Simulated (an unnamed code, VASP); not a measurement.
**One calculation of CsI, two programs**

```
Cs I
1.0
     5.36362    0.00000    0.00000
    -2.68181    4.64503    0.00000
     0.00000    0.00000    9.45479
Cs I
2 2
Direct
  0.00000 0.00000 0.00000
  0.00000 0.00000 0.50000
  0.33333 0.66667 0.25000
  0.66667 0.33333 0.75000
```

Alike in both runs: task single point; functional PBE; k mesh 6 × 6 × 4; occupations fermi-dirac, width 0.02 eV; no spin polarisation.

|  | VASP | unnamed code |
| --- | --- | --- |
| version | VASP 6.6.1 | unnamed code |
| potentials or method | VASP PAW PBE potentials, release 64 (Cs_sv, I) | plane waves, PAW |
| plane-wave cutoff (eV) | 500 | 420 |
| valence electrons in the cell | 32 | 52 |

VASP gave:

| Property | Result |
| --- | --- |
| gap on the k mesh at the Fermi level (eV) | 3.87 |
| pressure (GPa) | 0.3 |

**Question.** Estimate the unnamed code's values.

**Answer.** gap on the k mesh at the Fermi level (eV): 3.88; pressure (GPa): 0.2.

With one functional, cell and mesh, what is left measures potentials, basis and numerics. VASP's potentials hold 32 valence electrons a cell and the unnamed code's 52, so a difference there can come from the potentials and not from the codes.

Spin-orbit coupling is off throughout.

Run times:

|  | VASP | unnamed code |
| --- | --- | --- |
| wall time | not given | 24 s |
| run on | 1 core | 2 threads |
| processor | AMD EPYC 9R45 (Zen 5) | Intel Xeon at 2.5 GHz (Skylake/Cascade Lake) |
| launch command | `mpirun -np 1 vasp_std > vasp.out` | `dft run input.yaml --threads 2 --pin off --max-ram 2211MiB --backend cpu --events-out ev --progress --plain --runs-dir out` |

Each time is that of a single run on a host shared with other jobs, which can slow it. A run may also have computed things that aren't shown. The unnamed code was a development build.
